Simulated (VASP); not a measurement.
Write the native input for VASP 6.6.1 that does the following.

```yaml
Task: single point
Functional: LDA
Potentials_or_basis: VASP PAW LDA potentials, release 64 (Hf_pv, Mg)
Cutoff: 600 eV
k_mesh: 4 × 4 × 4
Occupations: methfessel-paxton, width 0.05 eV
Spin: no spin polarisation
Dipole_correction: no
Further_INCAR_settings: ALGO = Normal; EDIFF = 1e-06; NBANDS = 16
```

The structure of HfMg3 lies in POSCAR:

```
HfMg3
1.0
    4.2033886483      0.0000000000      0.0000000000
    0.0000000000      4.2033886483      0.0000000000
    0.0000000000      0.0000000000      4.2033886483
Hf Mg
1 3
Direct
    0.0000000000      0.0000000000      0.0000000000
    0.5000000000      0.0000000000      0.0000000000
    0.0000000000      0.0000000000      0.5000000000
    0.0000000000      0.5000000000      0.0000000000
```

These files were run (other wordings do the same):

INCAR

```
  ALGO = Normal
  EDIFF = 1E-6
  ENCUT = 600
  GGA_COMPAT = False
  ISIF = 2
  ISMEAR = 1
  LASPH = True
  LCHARG = True
  LELF = True
  LREAL = False
  LVHAR = True
  LWAVE = False
  NBANDS = 16
  NELM = 120
  PREC = Accurate
  SIGMA = 0.05
```

KPOINTS

```
k-points
0
Gamma
  4 4 4
```

Potentials or basis: VASP PAW LDA potentials, release 64 (Hf_pv, Mg).

The run is started by

```console
$ cat potpaw_LDA.64/Hf_pv/POTCAR potpaw_LDA.64/Mg/POTCAR > POTCAR
$ mpirun -np 1 vasp_std > vasp.out
```

Results of the run:

The pressure is 59.4 GPa and the band gap on the k mesh is zero (bands 8 and 9 overlap by 1.28 eV).

Caveat: the k points lie up to 0.37 Å⁻¹ apart, too coarse for converged energies and pressures of a metal; spin-orbit coupling is left out, which moves the levels of the heavy elements.

It took 12 s on 1 thread of Intel Xeon 8481C (shared host), peak memory 0.17 GiB.
